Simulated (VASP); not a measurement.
NaCa3:

```
Na Ca
1.0
     5.96000    0.00000    0.00000
     0.00000    5.96000    0.00000
     0.00000    0.00000    5.96000
Na Ca
1 3
Direct
  0.00000 0.00000 0.00000
  0.50000 0.00000 0.00000
  0.00000 0.00000 0.50000
  0.00000 0.50000 0.00000
```

- Program: VASP 6.6.1
- Task: relaxation of cell and atoms
- Functional: LDA
- Potentials or basis: VASP PAW LDA potentials, release 64 (Na_pv, Ca_sv)
- Cutoff: 500 eV
- k mesh: 3 × 3 × 3
- Occupations: fermi-dirac, width 0.05 eV
- Spin: no spin polarisation

At the start: pressure 0.7 GPa; volume 52.93 Å³/atom.

Q: How do energy, volume and symmetry change on relaxing?

A: Over 3 steps the energy falls by 8.3 meV/atom and the volume is 56.95 Å³/atom (+7.6 %); space group Pm-3m (No. 221, to 0.1 Å) before and after.

Step by step:
| step | energy change (eV) | largest force (eV/Å) | pressure (GPa) | volume (Å³) |
| --- | --- | --- | --- | --- |
| 1 | 0.0000 | 0.0000 | 0.72 | 211.71 |
| 2 | -0.0245 | 0.0000 | 0.35 | 219.12 |
| 3 | -0.0330 | 0.0000 | -0.02 | 227.79 |

Final structure:
```
Na Ca
1.0
     6.10721    0.00000    0.00000
     0.00000    6.10721    0.00000
     0.00000    0.00000    6.10721
Na Ca
1 3
Direct
  0.00000 0.00000 0.00000
  0.50000 0.00000 0.00000
  0.00000 0.00000 0.50000
  0.00000 0.50000 0.00000
```

Cost: the LDA cell relaxation behind this (4 atoms in its input) took 47 s on one MPI rank of Intel Xeon 8481C. The command was `mpirun -np 1 vasp_std > vasp.out`. The host was shared with other jobs.
